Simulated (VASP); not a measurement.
Wanted: the native input for a VASP 6.6.1 run.

```
Task                    : single point
Functional              : PBEsol
Potentials or basis     : VASP PAW PBE potentials, release 64 (Co, O)
Cutoff                  : 520 eV
k mesh                  : 10 × 10 × 10
Occupations             : fermi-dirac, width 0.05 eV
Spin                    : collinear spin, ferromagnetic start
Starting moments        : [2.0, 0.0] μB
Hubbard terms           : Co d U = 2.0 eV
Dipole correction       : no
k mesh for the DOS      : 15 × 15 × 15
Occupations for the DOS : tetrahedron
Further INCAR settings  : ALGO = Normal; EDIFF = 1e-07; NBANDS = 18
```

The system is CoO.

```
Co O
1.0
     1.60222    0.92504    2.56647
    -1.60222    0.92504    2.56647
     0.00000   -1.85008    2.56647
Co O
1 1
Cartesian
  0.0000 0.0000 7.6915
  0.0000 0.0000 5.7824
```

The input as run:

POSCAR

```
CoO
1.0
    1.6022198417      0.9250420569      2.5664708903
   -1.6022198417      0.9250420569      2.5664708903
    0.0000000000     -1.8500841138      2.5664708903
Co O
1 1
Direct
    0.9989783200      0.9989783200      0.9989783200
    0.7510210300      0.7510210300      0.7510210300
```

INCAR.step1

```
SYSTEM = CoO
  PREC = Accurate
  ENCUT = 520
  EDIFF = 1E-7
  ISMEAR = -1
  SIGMA = 0.05
  LREAL = .False.
  LASPH = .True.
  NELM = 150
  ALGO = Normal
  ISIF = 2
  LWAVE = .False.
  LCHARG = .True.
  ISPIN = 2
  MAGMOM = 2 0
  LMAXMIX = 4
  LDAU = .True.
  LDAUTYPE = 2
  LDAUL = 2 -1
  LDAUU = 2 0
  LDAUJ = 0 0
  LDAUPRINT = 1
  GGA = PS
  NBANDS = 18
```

KPOINTS.step1

```
regular mesh
0
Gamma
  10 10 10
  0 0 0
```

INCAR.step2

```
SYSTEM = CoO
  PREC = Accurate
  ENCUT = 520
  EDIFF = 1E-7
  ISMEAR = -5
  SIGMA = 0.05
  LREAL = .False.
  LASPH = .True.
  NELM = 150
  ALGO = Normal
  ISIF = 2
  LWAVE = .False.
  LCHARG = .False.
  ISPIN = 2
  MAGMOM = 2 0
  LORBIT = 11
  LMAXMIX = 4
  LDAU = .True.
  LDAUTYPE = 2
  LDAUL = 2 -1
  LDAUU = 2 0
  LDAUJ = 0 0
  LDAUPRINT = 1
  GGA = PS
  NBANDS = 18
  NEDOS = 2001
  ICHARG = 11
```

KPOINTS.step2

```
regular mesh
0
Gamma
  15 15 15
  0 0 0
```

Potentials or basis: VASP PAW PBE potentials, release 64 (Co, O).

Run with:

```console
$ cat potpaw_PBE.64/Co/POTCAR potpaw_PBE.64/O/POTCAR > POTCAR
$ cp INCAR.step1 INCAR
$ cp KPOINTS.step1 KPOINTS
$ mpirun -np 1 vasp_std > vasp.out
$ cp INCAR.step2 INCAR
$ cp KPOINTS.step2 KPOINTS
$ mpirun -np 1 vasp_std > vasp.out
```

Results of the run:

* Net moment: 2.96 μB per cell
* Site moments: Co +2.61; O +0.26 μB
* Valence electrons inside the program's atomic spheres: Co 8.02; O 5.00

Caveat: a cell with one magnetic atom can't hold antiferromagnetic order, which such compounds often take.

Run time: 120 s on 1 thread of AMD EPYC 9R45 96-Core Processor (Zen 5), on a shared host, peak memory 0.28 GiB.
